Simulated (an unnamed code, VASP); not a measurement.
## HfSiO4 in VASP and in the unnamed code

```
Hf Si O
1.0
    -3.28625    3.28625    2.98160
     3.28625   -3.28625    2.98160
     3.28625    3.28625   -2.98160
Hf Si O
2 2 8
Direct
  0.00000 0.00000 0.00000
  0.75000 0.25000 0.50000
  0.50000 0.50000 0.00000
  0.25000 0.75000 0.50000
  0.68020 0.49570 0.81550
  0.24570 0.93020 0.31550
  0.68020 0.86470 0.18450
  0.61470 0.93020 0.68450
  0.06980 0.38530 0.31550
  0.50430 0.31980 0.18450
  0.06980 0.75430 0.68450
  0.13530 0.31980 0.81550
```

Alike in both runs: task relaxation of cell and atoms; functional PBE; k mesh 5 × 5 × 5; occupations fermi-dirac, width 0.05 eV; no spin polarisation.

```csv
,VASP,unnamed code
version,VASP 6.6.1,unnamed code
potentials or method,"VASP PAW PBE potentials, release 64 (Hf_pv, Si, O)",unnamed-code PAW
plane-wave cutoff (eV),600,420
valence electrons in the cell,76,108
```

|  | VASP | unnamed code | unnamed code less VASP |
| --- | --- | --- | --- |
| gap on the k mesh at the Fermi level, each at its own relaxed structure (eV) | 5.34 | 5.32 | -0.018 |
| relaxed volume (Å³/atom) | 10.96 | 11.07 | +0.109 |
| relaxed length of the cell vector where the two differ most in proportion (Å) | 5.560 | 5.579 | +0.0190 |

VASP's potentials hold 76 valence electrons a cell and the unnamed code's 108, so a difference there can come from the potentials and not from the codes.

Spin-orbit coupling is off throughout. Noted on the unnamed code's run: odd divisions of the mesh miss points on the zone boundary, where band edges often lie, so the gap on the mesh can be too wide; the plane-wave basis is chosen anew once the cell has moved, so the energies of steps on either side of that aren't comparable.

Run times:

|  | VASP | unnamed code |
| --- | --- | --- |
| wall time | not given | 32 s |
| run on | 1 core | 4 threads |
| processor | Intel Xeon 8259CL | Arm Neoverse V2 |
| launch command | `mpirun -np 1 vasp_std > vasp.out` | `dft run input.yaml --threads 4 --pin off --max-ram 11264MiB --backend cpu --events-out ev --progress --plain --runs-dir out` |

Each time is that of a single run on a shared host, so it is rough. The unnamed code's time covers its whole relaxation, of 9 steps. The unnamed code was a development build.
